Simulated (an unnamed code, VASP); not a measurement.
# One calculation of HfS2, two programs

INCAR

```
PREC = Accurate
ENCUT = 400
EDIFF = 1E-6
ISMEAR = 0
SIGMA = 0.04
LREAL = F
LASPH = T
NELM = 120
ALGO = Normal
ISIF = 2
LWAVE = F
LCHARG = F
LDIPOL = T
IDIPOL = 3
DIPOL = 0.5 0.5 0.403
GGA = PE
IVDW = 12
NBANDS = 18
GGA_COMPAT = F
NELMDL = -8
```

File KPOINTS:

```
Automatic mesh
0
Gamma
  12 12 1
```

The input POSCAR:

```
HfS2
1.0
    3.5708954738      0.0000000000      0.0000000000
   -1.7854477369      3.0924861946      0.0000000000
    0.0000000000      0.0000000000     22.4800000000
S Hf
2 1
Direct
    0.3333333333      0.6666666667      0.3371248836
    0.6666666667      0.3333333333      0.4686366384
    0.0000000000      0.0000000000      0.4027480057
```

Input for the unnamed code:

```yaml
crystal:
  lattice:
    - [3.5708954738, 0.0, 0.0]
    - [-1.7854477369, 3.0924861946, 0.0]
    - [0.0, 0.0, 22.48]
  atoms:
    - { symbol: S, position: [0.3333333333, 0.6666666667, 0.3371248836] }
    - { symbol: Hf, position: [0.0, 0.0, 0.4027480057] }
    - { symbol: S, position: [0.6666666667, 0.3333333333, 0.4686366384] }
basis:
  ecutwfc: 420
kpoints:
  mp_grid: { grid: [12, 12, 1] }
hamiltonian:
  xc: pbe
  dispersion: d3bj
  pseudopotentials: { kind: paw, paw: { folder: soft_1 } }
scf:
  occupations: { method: gaussian, width: 0.04 }
  n_extra_bands: 7
  max_iter: 160
output:
  forces: true
  eigenvalues: true
  write_density: true
  write_potential: true
  elf: true
  volumetric_format: npy
efield:
  axis: 3
  dipole_correction: true
```

Alike in both runs: task single point; functional PBE; dispersion D3(BJ); k mesh 12 × 12 × 1; occupations gaussian, width 0.04 eV; no spin polarisation.

```csv
,VASP,unnamed code
version,VASP 6.6.1,unnamed code
potentials or method,"VASP PAW PBE potentials, release 64 (S, Hf_pv), cutoff 400 eV","scalar-relativistic, plane waves, PAW"
valence electrons in the cell,22,38
```

|  | VASP | unnamed code | unnamed code less VASP |
| --- | --- | --- | --- |
| gap on the k mesh at the Fermi level (eV) | 1.05 | 1.03 | -0.019 |
| least direct gap on the mesh (eV) | 2.05 | 2.03 | -0.024 |
| rms of the force components (eV/Å) | 0.046 | 0.025 | -0.0216 |

VASP's potentials hold 22 valence electrons a cell and the unnamed code's 38, so a difference there can come from the potentials and not from the codes.

Spin-orbit coupling is off throughout.

Run times:

|  | unnamed code | VASP |
| --- | --- | --- |
| wall time | 9.9 s | not given |
| run on | 2 threads | 1 core |
| processor | Intel Xeon Platinum 8259CL (Skylake/Cascade Lake) | Intel Xeon 8259CL |
| launch command | `dft run input.yaml --threads 2 --pin off --max-ram 5120MiB --backend cpu --events-out ev --progress --plain --runs-dir out` | `mpirun -np 1 vasp_std > vasp.out` |

Each run was timed once on a shared host, so it is rough. A time includes anything else that the run computed. The unnamed code was a development build.
